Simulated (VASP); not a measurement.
## HN2Cl: single point with PBEsol

The system is HN2Cl.

```xyz
20
Lattice="8.4320 0.0000 0.0000 0.0000 8.4320 0.0000 0.0000 0.0000 8.4320" Properties=species:S:1:pos:R:3 pbc="T T T"
N     1.6224    7.1238    3.1237
N     0.9778    6.4068    3.6352
N     6.4098    1.6867    4.9005
N     6.9696    1.0272    4.2960
N     2.3254    1.6237    4.3895
N     2.8949    1.3067    5.3135
N     3.5156    4.3678    5.9673
N     2.5176    4.4659    5.4481
N     8.4533    4.5930    7.9079
N     8.7441    5.0765    8.8022
Cl    4.3380    3.4089    1.5922
Cl    0.8394    0.7747    0.0415
Cl    6.7016    5.8203    2.3855
Cl    3.3562    6.3038    0.5170
Cl    6.8222    7.1486    6.3785
H     3.8880    4.0538    2.5606
H     2.0074    0.2267   -0.3882
H     6.1523    5.4730    3.5290
H     4.4945    5.9630    1.0076
H     7.9789    7.7236    6.4954
```

| Item | Value |
| --- | --- |
| Program | VASP 6.6.1 |
| Task | single point |
| Functional | PBEsol |
| Potentials or basis | VASP PAW PBE potentials, release 64 (N, Cl, H) |
| Cutoff | 520 eV |
| k mesh | 1 × 1 × 1 |
| Occupations | fermi-dirac, width 0.05 eV |
| Spin | no spin polarisation |
| Dipole correction | no |
| Further INCAR settings | LREAL = Auto; ALGO = Normal; EDIFF = 1e-06; NBANDS = 61 |

```json
{
 "Pressure": "2.0 GPa",
 "Largest force": "10.708 eV/Å"
}
```

Forces in eV/Å, atoms in the order of the input:
```
N    2.019  2.312 -1.557
N   -1.947 -2.222  1.665
N   -5.690  6.765  6.042
N    5.687 -6.570 -6.183
N    1.379 -0.807  2.189
N   -1.406  0.647 -2.221
N   -2.140  0.290 -1.126
N    2.213 -0.169  1.201
N   -2.802 -4.757 -8.663
N    2.889  4.652  8.552
Cl   0.525 -1.064 -0.908
Cl   1.409 -0.726 -0.663
Cl  -0.574 -0.119  0.635
Cl  -0.385  0.355 -0.272
Cl   0.072 -0.092  0.091
H   -0.560  0.646  0.994
H   -1.347  0.673  0.622
H    0.358  0.238 -0.581
H    0.446 -0.033  0.103
H   -0.147 -0.018  0.080
```

Stress tensor (GPa, compression positive):
```
 0.50 -0.02 -1.01
-0.02  2.69  2.14
-1.01  2.14  2.71
```

Levels at points of the mesh, in eV from the Fermi level:
```
           k point  band 42  band 43  band 44  band 45  band 46  band 47  band 48  band 49
(0.00, 0.00, 0.00)    -1.68    -1.63    -1.43    -1.27     3.43     3.66     3.76     4.06
```

Run time: 58 s on 1 thread of Intel(R) Xeon(R) 6975P-C (Granite Rapids) (shared host), peak memory 0.54 GiB.

Caveat: the k points lie up to 0.75 Å⁻¹ apart; the standard files for N, O and F lose accuracy on very short bonds; the atoms stand as in a frame of molecular dynamics; the PAW data sets were made with another functional, which shifts forces and pressure a little.
